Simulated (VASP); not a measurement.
# CuSi16 (a cell with a defect) in VASP: further runs

The runs below take CuSi16 (a cell with a defect) through relaxation of the atoms, with PBE+D3(BJ).

Program: VASP 6.6.1. These are calculated values, not measurements. Logs are shortened: lines on timing, memory, paths and dates and some standing lists are left out, and cuts for length are marked.

## (1) The cell of the first run

The cell holds a defect, 17 atoms: a = 7.679 Å, b = 7.679 Å, c = 7.679 Å, α = 60.00°, β = 60.00°, γ = 60.00°.

## (2) Relaxation of the atoms, PBE+D3(BJ)

File INCAR:

```
ALGO     = Normal         # electronic algorithm
EDIFF    = 1E-6           # SCF threshold, eV
EDIFFG   = -0.03          # ionic threshold
ENCUT    = 520            # plane-wave cutoff, eV
GGA      = PE             # functional
IBRION   = 2              # ionic algorithm
ISIF     = 2              # what is computed and relaxed
ISMEAR   = -1             # smearing method
IVDW     = 12             # dispersion correction
LASPH    = T              # aspherical terms in the spheres
LCHARG   = F              # write CHGCAR
LREAL    = Auto         
LWAVE    = F              # write WAVECAR
NELECT   = 74.0         
NELM     = 80             # most SCF steps
NSW      = 80             # ionic steps
PREC     = Accurate       # precision mode
SIGMA    = 0.02           # smearing width, eV
```

File KPOINTS:

```
k-points
0
Gamma
  2 2 2
```

File POSCAR:

```
CuSi16
1.0
    0.0000000000      5.4300000000      5.4300000000
    5.4300000000      0.0000000000      5.4300000000
    5.4300000000      5.4300000000      0.0000000000
Si Cu
16 1
Direct
    0.0000000000      0.0000000000      0.0000000000
    0.1250000000      0.1250000000      0.1250000000
    0.0000000000      0.0000000000      0.5000000000
    0.1250000000      0.1250000000      0.6250000000
    0.0000000000      0.5000000000      0.0000000000
    0.1250000000      0.6250000000      0.1250000000
    0.0000000000      0.5000000000      0.5000000000
    0.1250000000      0.6250000000      0.6250000000
    0.5000000000      0.0000000000      0.0000000000
    0.6250000000      0.1250000000      0.1250000000
    0.5000000000      0.0000000000      0.5000000000
    0.6250000000      0.1250000000      0.6250000000
    0.5000000000      0.5000000000      0.0000000000
    0.6250000000      0.6250000000      0.1250000000
    0.5000000000      0.5000000000      0.5000000000
    0.6250000000      0.6250000000      0.6250000000
    0.2484982000      0.7537725000      0.2400334000
```

Potentials or basis: VASP PAW PBE potentials, release 64 (Si, Cu).

Command:

```console
$ cat potpaw_PBE.64/Si/POTCAR potpaw_PBE.64/Cu/POTCAR > POTCAR
$ mpirun -np 1 vasp_std > vasp.out
```

OUTCAR:

```text
EDIFF = 1E-6
   EDIFFG = -0.03
   ENCUT = 520
   GGA = PE
   IBRION = 2
   ISIF = 2
   ISMEAR = -1
   IVDW = 12
   LASPH = T
   LREAL = Auto
   NELECT = 74.0
   NELM = 80
   NSW = 80
   PREC = Accurate
 IVDW          = 12

 ion  position               nearest neighbor table
   1  0.000  0.000  0.000-   2 2.35   4 2.35   6 2.35  10 2.35  17 2.65
   2  0.125  0.125  0.125-  17 2.33   3 2.35   5 2.35   9 2.35   1 2.35
   3  0.000  0.000  0.500-   2 2.35   4 2.35   8 2.35  12 2.35  17 2.75
   4  0.125  0.125  0.625-   1 2.35   3 2.35   7 2.35  11 2.35
   5  0.000  0.500  0.000-   2 2.35   6 2.35   8 2.35  14 2.35
   6  0.125  0.625  0.125-  17 2.30   5 2.35   7 2.35  13 2.35   1 2.35
   7  0.000  0.500  0.500-   4 2.35   6 2.35   8 2.35  16 2.35  17 2.73
   8  0.125  0.625  0.625-   3 2.35   5 2.35   7 2.35  15 2.35  17 2.41
   9  0.500  0.000  0.000-   2 2.35  10 2.35  12 2.35  14 2.35  17 2.70
  10  0.625  0.125  0.125-   1 2.35   9 2.35  11 2.35  13 2.35
  11  0.500  0.000  0.500-   4 2.35  10 2.35  12 2.35  16 2.35
  12  0.625  0.125  0.625-   3 2.35   9 2.35  11 2.35  15 2.35
  13  0.500  0.500  0.000-   6 2.35  10 2.35  14 2.35  16 2.35  17 2.68
  14  0.625  0.625  0.125-   5 2.35   9 2.35  13 2.35  15 2.35  17 2.36
  15  0.500  0.500  0.500-   8 2.35  12 2.35  14 2.35  16 2.35  17 2.78
  16  0.625  0.625  0.625-   7 2.35  11 2.35  13 2.35  15 2.35
  17  0.248  0.754  0.240-   6 2.30   2 2.33  14 2.36   8 2.41   1 2.65  13 2.68   9 2.70   7 2.73
                             3 2.75  15 2.78

  LATTYP: Found a face centered cubic cell.
 ALAT       =    10.8600000000

  Lattice vectors:

 A1 = (   0.0000000000,   5.4300000000,   5.4300000000)
 A2 = (   5.4300000000,   0.0000000000,   5.4300000000)
 A3 = (   5.4300000000,   5.4300000000,   0.0000000000)

Analysis of symmetry for initial positions (statically):
=====================================================================
 Subroutine PRICEL returns:
 Original cell was already a primitive cell.

 Routine SETGRP: Setting up the symmetry group for a
 face centered cubic supercell.

 Subroutine GETGRP returns: Found  1 space group operations
 (whereof  1 operations were pure point group operations)
 out of a pool of 48 trial point group operations.

The static configuration has the point symmetry C_1 .

Analysis of symmetry for dynamics (positions and initial velocities):
=====================================================================
 Subroutine PRICEL returns:
 Original cell was already a primitive cell.

 Routine SETGRP: Setting up the symmetry group for a
 face centered cubic supercell.

 Subroutine GETGRP returns: Found  1 space group operations
 (whereof  1 operations were pure point group operations)
 out of a pool of 48 trial point group operations.

The dynamic configuration has the point symmetry C_1 .

 Subroutine INISYM returns: Found  1 space group operations
 (whereof  1 operations are pure point group operations),
 and found     1 'primitive' translations

----------------------------------------------------------------------------------------

                                     Primitive cell

  volume of cell :     320.2060

  direct lattice vectors                    reciprocal lattice vectors
     0.000000000  5.430000000  5.430000000    -0.092081031  0.092081031  0.092081031
     5.430000000  0.000000000  5.430000000     0.092081031 -0.092081031  0.092081031
     5.430000000  5.430000000  0.000000000     0.092081031  0.092081031 -0.092081031

  length of vectors
     7.679179644  7.679179644  7.679179644     0.159489025  0.159489025  0.159489025

  position of ions in fractional coordinates (direct lattice)
     0.000000000  0.000000000  0.000000000
     0.125000000  0.125000000  0.125000000
     0.000000000  0.000000000  0.500000000
     0.125000000  0.125000000  0.625000000
     0.000000000  0.500000000  0.000000000
     0.125000000  0.625000000  0.125000000
[... 9 lines left out ...]
     0.625000000  0.625000000  0.625000000
     0.248498200  0.753772500  0.240033400

  ion indices of the primitive-cell ions
   primitive index   ion index
                 1           1
                 2           2
                 3           3
                 4           4
                 5           5
                 6           6
[... 9 lines left out ...]
                16          16
                17          17

----------------------------------------------------------------------------------------

 KPOINTS: k-points

Automatic generation of k-mesh.
 Grid dimensions read from file:
 generate k-points for:    2    2    2

 Generating k-lattice:

  Cartesian coordinates                     Fractional coordinates (reciprocal lattice)
    -0.046040516  0.046040516  0.046040516     0.500000000  0.000000000  0.000000000
     0.046040516 -0.046040516  0.046040516     0.000000000  0.500000000  0.000000000
     0.046040516  0.046040516 -0.046040516     0.000000000  0.000000000  0.500000000

  Length of vectors
     0.079744512  0.079744512  0.079744512

  Shift w.r.t. Gamma in fractional coordinates (k-lattice)
     0.000000000  0.000000000  0.000000000

 Subroutine IBZKPT returns following result:
 ===========================================

 Found      8 irreducible k-points:

 Following reciprocal coordinates:
            Coordinates               Weight
  0.000000  0.000000  0.000000      1.000000
  0.500000  0.000000  0.000000      1.000000
  0.000000  0.500000  0.000000      1.000000
  0.000000  0.000000  0.500000      1.000000
  0.500000  0.500000  0.500000      1.000000
  0.500000  0.500000  0.000000      1.000000
  0.000000  0.500000  0.500000      1.000000
  0.500000  0.000000  0.500000      1.000000
   k-points           NKPTS =      8   k-points in BZ     NKDIM =      8   number of bands    NBANDS=     46
   number of dos      NEDOS =    301   number of ions     NIONS =     17
   total plane-waves  NPLWV = 216000
   dimension x,y,z NGX =    60 NGY =   60 NGZ =   60
   dimension x,y,z NGXF=   120 NGYF=  120 NGZF=  120
   ions per type =              16   1
   NGX,Y,Z   is equivalent  to a cutoff of  12.99, 12.99, 12.99 a.u.
   NGXF,Y,Z  is equivalent  to a cutoff of  25.98, 25.98, 25.98 a.u.
 SYSTEM =  unknown system
   PREC   = accura    normal or accurate (medium, high low for compatibility)
   ISTART =      0    job   : 0-new  1-cont  2-samecut
   ICHARG =      2    charge: 1-file 2-atom 10-const
   ISPIN  =      1    spin polarized calculation?
   LNONCOLLINEAR =      F non collinear calculations
   LSORBIT =      F    spin-orbit coupling
   LASPH  =      T    aspherical Exc in radial PAW
   ENCUT  =  520.0 eV  38.22 Ry    6.18 a.u.  14.28 14.28 14.28*2*pi/ulx,y,z
   NELM   =     80;   NELMIN=  2; NELMDL= -5     # of ELM steps
   EDIFF  = 0.1E-05   stopping-criterion for ELM
   LREAL  =      T    real-space projection
   EDIFFG = -.3E-01   stopping-criterion for IOM
   NSW    =     80    number of steps for IOM
   IBRION =      2    ionic relax: 0-MD 1-quasi-New 2-CG
   NFREE  =      1    steps in history (QN), initial steepest desc. (CG)
   ISIF   =      2    stress and relaxation
   ISYM   =      2    0-nonsym 1-usesym 2-fastsym
   POTIM  = 0.5000    time-step for ionic-motion
   TEBEG  =    0.0;   TEEND  =   0.0 temperature during run
   PSTRESS=    0.0 pullay stress
   NELECT =      74.0000    total number of electrons
   NUPDOWN=      -1.0000    fix difference up-down
   EMIN   =  10.00;   EMAX   =-10.00  energy-range for DOS
   EFERMI =   0.00;   METHOD = LEGACY
   ISMEAR =    -1;   SIGMA  =   0.02  broadening in eV -4-tet -1-fermi 0-gaus
   EFERMI_NEDOS =   21; number of points for ismear=-14 and -15
   IALGO  =     38    algorithm
   IMIX   =      4    mixing-type and parameters
     AMIX     =   0.40;   BMIX     =  1.00
     AMIX_MAG =   1.60;   BMIX_MAG =  1.00
  volume/ion in A,a.u.               =      18.84       127.11
  Fermi-wavevector in a.u.,A,eV,Ry     =   1.004636  1.898488 13.732283  1.009294
  Thomas-Fermi vector in A             =   2.137265
   LORBIT       =      0    0 simple, 1 ext, 2 COOP (PROOUT), +10 PAW based schemes
   GGA     = PE    functional components
   LHFCALC =     F    Hartree Fock is set to
   AEXX    =    0.0000 exact exchange contribution
   IVDW    =    12    specifies the selected vdW correction
   LEPSILON=     F    determine dielectric tensor
   LRPA    =     F    only Hartree local field effects (RPA)
 conjugate gradient relaxation of ions
 non-spin polarized calculation
  energy-cutoff  :      520.00
  volume of cell :      320.21
 maximum number of plane-waves:      8646
 NGX is ok and might be reduce to    60

--------------------------------------- Ionic step        1  -------------------------------------------

 number of electron      74.0000006 magnetization

 Free energy of the ion-electron system (eV)
  ---------------------------------------------------
  ext. energy  EPLUGINS =         0.00000000
  ---------------------------------------------------
  free energy    TOTEN  =       -94.07880119 eV

  energy without entropy =      -94.06962164  energy(sigma->0) =      -94.07421141

------------------------ aborting loop because EDIFF is reached ----------------------------------------

 Edisp (eV)   -5.66933

 E8    (eV) :    -2.3512

  FORCE on cell =-STRESS in cart. coord.  units (eV):
  Direction    XX          YY          ZZ          XY          YZ          ZX
  --------------------------------------------------------------------------------------
  -------------------------------------------------------------------------------------
  Total      -6.59652    -6.59492    -6.59674    -0.05998     0.24194     0.46354
  in kB     -33.00624   -32.99825   -33.00731    -0.30012     1.21057     2.31934
  external pressure =      -33.00 kB  Pullay stress =        0.00 kB
[... 142 lines left out ...]
  FREE ENERGIE OF THE ION-ELECTRON SYSTEM (eV)
  ---------------------------------------------------
  free  energy   TOTEN  =       -99.8532352610 eV

  energy  without entropy=      -99.8445066582  energy(sigma->0) =      -99.84887096

[... ionic steps 4 to 30 ...]

--------------------------------------- Ionic step       31  -------------------------------------------

 number of electron      74.0000002 magnetization

------------------------ aborting loop because EDIFF is reached ----------------------------------------

 Edisp (eV)   -5.66937

 E8    (eV) :    -2.3513
[... 99 lines left out ...]
  energy  without entropy=      -99.8868784741  energy(sigma->0) =      -99.88690382

--------------------------------------- Ionic step       33  -------------------------------------------

 number of electron      74.0000000 magnetization

 Free energy of the ion-electron system (eV)
  ---------------------------------------------------
  ext. energy  EPLUGINS =         0.00000000
  ---------------------------------------------------
  free energy    TOTEN  =       -94.21783904 eV

  energy without entropy =      -94.21778480  energy(sigma->0) =      -94.21781192

 E-fermi :   6.3803     XC(G=0):  -9.6079

 val. band max:        6.2318424034   @ k =   0.0000   0.0000   0.0000
 cond. band min:       6.5273495966   @ k =   0.0000   0.0000   0.0000
 fundamental gap:      0.2955071932
 Fermi energy:         6.3802822242

 k-point     1 :       0.0000    0.0000    0.0000
  band No.  band energies     occupation
      1      -5.8951      2.00000
      2      -3.5423      2.00000
      3      -3.5088      2.00000
      4      -3.4783      2.00000
      5      -3.4709      2.00000
      6      -2.0434      2.00000
[... 429 lines left out ...]
  FREE ENERGIE OF THE ION-ELECTRON SYSTEM (eV)
  ---------------------------------------------------
  free  energy   TOTEN  =       -99.8872329811 eV

  energy  without entropy=      -99.8871787349  energy(sigma->0) =      -99.88720586

 reached required accuracy - stopping structural energy minimisation
```

Run time: 59 min. Hardware: 1 thread of Intel Xeon Platinum 8259CL at 2.50GHz (Skylake/Cascade Lake), shared host; peak memory 0.57 GiB.

Results:

```yaml
Free_energy: -99.8872 eV
Energy_gained_by_relaxing: 8.2 meV/atom
Ionic_steps: 33
Largest_force_after_relaxing: 0.030 eV/Å
Dispersion_energy_per_atom: -0.333 eV
```

Forces in eV/Å, atoms in the order of the input:
```
Si   0.000  0.021 -0.021
Si  -0.002  0.011  0.006
Si   0.009 -0.007 -0.006
Si   0.002 -0.011  0.004
Si   0.000  0.022 -0.002
Si  -0.011 -0.012  0.002
Si  -0.007 -0.010 -0.001
Si   0.003  0.000  0.013
Si   0.001  0.009 -0.008
Si  -0.011 -0.012  0.014
Si   0.005 -0.011 -0.018
Si   0.008 -0.006  0.007
Si   0.005  0.009 -0.008
Si  -0.012  0.004  0.012
Si  -0.007  0.012  0.000
Si   0.004 -0.021  0.016
Cu   0.014  0.000 -0.010
```

The path:
| step | energy change (eV) | largest force (eV/Å) | pressure (GPa) |
| --- | --- | --- | --- |
| 1 | 0.0000 | 1.0705 | -3.30 |
| 2 | -0.1050 | 0.1868 | -3.71 |
| 3 | -0.1051 | 0.1827 | -3.69 |
| 4 | -0.1083 | 0.0786 | -3.71 |
| 5 | -0.1087 | 0.1007 | -3.70 |
| 6 | -0.1097 | 0.0386 | -3.71 |
| 7 | -0.1099 | 0.0644 | -3.69 |
| 8 | -0.1106 | 0.0408 | -3.68 |
| 9 | -0.1108 | 0.0490 | -3.70 |
| 10 | -0.1111 | 0.0520 | -3.70 |
| 11 | -0.1115 | 0.0803 | -3.72 |
| 12 | -0.1115 | 0.0804 | -3.71 |
| 13 | -0.1118 | 0.0823 | -3.70 |
| 14 | -0.1123 | 0.0860 | -3.70 |
| 15 | -0.1132 | 0.0962 | -3.72 |
| 16 | -0.1142 | 0.1318 | -3.71 |
| 17 | -0.1148 | 0.1297 | -3.71 |
| 18 | -0.1163 | 0.1246 | -3.73 |
| 19 | -0.1190 | 0.1153 | -3.74 |
| 20 | -0.1220 | 0.1283 | -3.76 |
| 21 | -0.1252 | 0.0953 | -3.80 |
| 22 | -0.1275 | 0.1002 | -3.79 |
| 23 | -0.1292 | 0.0842 | -3.80 |
| 24 | -0.1312 | 0.1160 | -3.80 |
| 25 | -0.1328 | 0.0924 | -3.80 |
| 26 | -0.1351 | 0.0800 | -3.83 |
| 27 | -0.1363 | 0.0485 | -3.84 |
| 28 | -0.1366 | 0.0660 | -3.85 |
| 29 | -0.1373 | 0.0497 | -3.83 |
| 30 | -0.1377 | 0.0496 | -3.85 |
| 31 | -0.1385 | 0.0377 | -3.84 |
| 32 | -0.1388 | 0.0407 | -3.86 |
| 33 | -0.1391 | 0.0299 | -3.86 |

Final structure:
```
Si Cu
1.0
     0.00000    5.43000    5.43000
     5.43000    0.00000    5.43000
     5.43000    5.43000    0.00000
Si Cu
16 1
Direct
  0.99634 0.99541 0.00090
  0.12467 0.12877 0.12802
  0.00142 0.00794 0.50347
  0.13168 0.12678 0.62891
  0.99112 0.49692 0.98080
  0.11213 0.61387 0.11421
  0.00188 0.49950 0.49179
  0.13344 0.63230 0.61167
  0.50214 0.00479 0.00630
  0.62428 0.12457 0.13909
  0.50379 0.99909 0.51063
  0.62845 0.12522 0.63328
  0.49272 0.49680 0.00363
  0.62317 0.62709 0.13150
  0.50833 0.49823 0.50638
  0.62922 0.62683 0.63149
  0.24372 0.74966 0.21798
```

Caveat: the k points lie up to 0.50 Å⁻¹ apart; the cell carries a net charge on a neutralising background, which shifts energy and pressure; the cell is charged against a uniform background, so pressure and absolute levels hang on convention.

## (3) Relaxation of the atoms, PBE+D3(BJ)

File INCAR:

```
SYSTEM = CuSi16
ALGO = Normal
EDIFF = 1E-7
EDIFFG = -0.03
ENCUT = 520
GGA = PE
IBRION = 2
ISIF = 2
ISMEAR = -1
IVDW = 12
LASPH = .True.
LCHARG = .False.
LREAL = Auto
LWAVE = .False.
NELECT = 74.0
NELM = 60
NSW = 80
PREC = Accurate
SIGMA = 0.02
```

File KPOINTS:

```
k-points
0
Gamma
  2 2 2
  0 0 0
```

POSCAR: that of step 2 with these lines changed.

```diff
@@ -24,2 +24,2 @@
     0.6250000000      0.6250000000      0.6250000000
-    0.2484982000      0.7537725000      0.2400334000
+    0.3817147000      0.3722808600      0.3737705300
```

Potentials or basis: VASP PAW PBE potentials, release 64 (Si, Cu).

Command:

```console
$ cat potpaw_PBE.64/Si/POTCAR potpaw_PBE.64/Cu/POTCAR > POTCAR
$ mpirun -np 1 vasp_std > vasp.out
```

It took 19 min on 1 thread of Intel Xeon Platinum 8259CL at 2.50GHz (Skylake/Cascade Lake), shared host; peak memory 0.58 GiB.

The run converged. Its results:

| Quantity | Value |
| --- | --- |
| Free energy | -99.8579 eV |
| Energy gained by relaxing | 6.1 meV/atom |
| Ionic steps | 9 |
| Largest force after relaxing | 0.029 eV/Å |
| Dispersion energy per atom | -0.333 eV |

Forces in eV/Å, atoms in the order of the input:
```
Si   0.003  0.000  0.001
Si   0.000  0.002  0.000
Si  -0.001 -0.004  0.001
Si   0.004 -0.006 -0.002
Si  -0.001 -0.001 -0.003
Si   0.004 -0.005 -0.004
Si  -0.009  0.010  0.009
Si   0.002 -0.006 -0.005
Si   0.007 -0.009 -0.007
Si   0.009 -0.004 -0.005
Si  -0.004  0.001  0.005
Si   0.004 -0.010 -0.004
Si  -0.002  0.006  0.002
Si   0.005 -0.004 -0.009
Si  -0.005  0.001  0.004
Si  -0.002  0.007  0.003
Cu  -0.013  0.023  0.013
```

Step by step:
```tsv
step	energy change (eV)	largest force (eV/Å)	pressure (GPa)
1	0.0000	0.9261	-3.31
2	-0.1003	0.1084	-3.72
3	-0.1003	0.1064	-3.71
4	-0.1024	0.0528	-3.70
5	-0.1026	0.0576	-3.70
6	-0.1029	0.0355	-3.70
7	-0.1029	0.0519	-3.70
8	-0.1032	0.0348	-3.70
9	-0.1033	0.0292	-3.71
```

Final structure:
```
Si Cu
1.0
     0.00000    5.43000    5.43000
     5.43000    0.00000    5.43000
     5.43000    5.43000    0.00000
Si Cu
16 1
Direct
  0.00000 0.00118 0.00093
  0.12506 0.12495 0.12505
  0.99996 0.00115 0.49773
  0.12359 0.12179 0.62734
  0.00000 0.49788 0.00093
  0.12340 0.62730 0.12200
  0.99644 0.50128 0.50099
  0.12360 0.62728 0.62734
  0.49710 0.00105 0.00078
  0.62711 0.12264 0.12301
  0.50152 0.99310 0.50255
  0.62709 0.12284 0.62725
  0.50127 0.50257 0.99358
  0.62711 0.62724 0.12302
  0.50152 0.50283 0.50256
  0.62795 0.62378 0.62452
  0.37899 0.37342 0.37419
```

Levels at points of the mesh, in eV from the Fermi level:
| k point | band 33 | band 34 | band 35 | band 36 | band 37 | band 38 | band 39 | band 40 | band 41 | band 42 |
| --- | --- | --- | --- | --- | --- | --- | --- | --- | --- | --- |
| (0.00, 0.00, 0.00) | -0.72 | -0.72 | -0.53 | -0.05 | -0.01 | 0.00 | 0.71 | 0.71 | 0.73 | 0.74 |
| (0.50, 0.00, 0.00) | -1.89 | -0.80 | -0.79 | -0.59 | -0.58 | 0.60 | 1.22 | 1.46 | 1.46 | 1.57 |
| (0.00, 0.50, 0.00) | -1.89 | -0.81 | -0.79 | -0.61 | -0.59 | 0.59 | 1.23 | 1.45 | 1.46 | 1.56 |
| (0.00, 0.00, 0.50) | -1.89 | -0.81 | -0.79 | -0.61 | -0.58 | 0.59 | 1.23 | 1.45 | 1.46 | 1.56 |
| (0.50, 0.50, 0.50) | -1.89 | -0.81 | -0.79 | -0.61 | -0.59 | 0.59 | 1.23 | 1.45 | 1.46 | 1.56 |
| (0.50, 0.50, 0.00) | -1.75 | -1.40 | -1.39 | -1.34 | -0.81 | 0.75 | 1.20 | 2.15 | 2.20 | 2.20 |
| (0.00, 0.50, 0.50) | -1.75 | -1.40 | -1.39 | -1.34 | -0.81 | 0.75 | 1.20 | 2.15 | 2.20 | 2.20 |
| (0.50, 0.00, 0.50) | -1.75 | -1.41 | -1.39 | -1.34 | -0.81 | 0.75 | 1.20 | 2.15 | 2.20 | 2.20 |

Caveat: the k points lie up to 0.50 Å⁻¹ apart; the cell carries a net charge on a neutralising background, which shifts energy and pressure; the cell is charged against a uniform background, so pressure and absolute levels hang on convention.
